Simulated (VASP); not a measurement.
A run of VASP 6.6.1:

INCAR

```
SYSTEM = SrTiO3
PREC = Accurate ; ENCUT = 520
EDIFF = 1E-7 ; ISMEAR = 0
SIGMA = 0.05 ; LREAL = .FALSE.
LASPH = .TRUE. ; NELM = 80
ALGO = Normal ; ISIF = 2
LWAVE = .FALSE. ; LCHARG = .TRUE.
GGA = PS ; LELF = .TRUE.
LVHAR = .TRUE. ; NBANDS = 51
```

The input KPOINTS:

```
regular mesh
0
G
  8 8 8
  0 0 0
```

POSCAR

```
SrTiO3
1.0
   -2.8221626378      2.6659952424      3.8261011887
    2.6659952424     -2.8221626378      3.8261011887
    2.7123994802      2.7123994802     -3.9358643463
Sr Ti O
2 2 6
Direct
    0.7500000000      0.2500000000      0.5000000000
    0.2500000000      0.7500000000      0.5000000000
    0.0000000000      0.0000000000      0.0000000000
    0.5000000000      0.5000000000      0.0000000000
    0.2500000000      0.2500000000      0.0000000000
    0.7500000000      0.7500000000      0.0000000000
    0.7252818597      0.2252818597      0.9505637194
    0.2252818597      0.2747181403      0.5000000000
    0.2747181403      0.7747181403      0.0494362806
    0.7747181403      0.7252818597      0.5000000000
```

Potentials or basis: VASP PAW PBE potentials, release 64 (Sr_sv, Ti_sv, O).

The run is started by

```bash
$ cat potpaw_PBE.64/Sr_sv/POTCAR potpaw_PBE.64/Ti_sv/POTCAR potpaw_PBE.64/O/POTCAR > POTCAR
$ mpirun -np 1 vasp_std > vasp.out
```

Hardware: 1 thread of AMD EPYC 9R45 96-Core Processor (Zen 5), with other jobs on the host.

Problem. How long does it take, and how much memory?

Solution. Run time: 12 min on 1 thread of AMD EPYC 9R45 96-Core Processor (Zen 5), on a shared host, peak memory 0.72 GiB. Counts: scf iterations 19, k points 150.
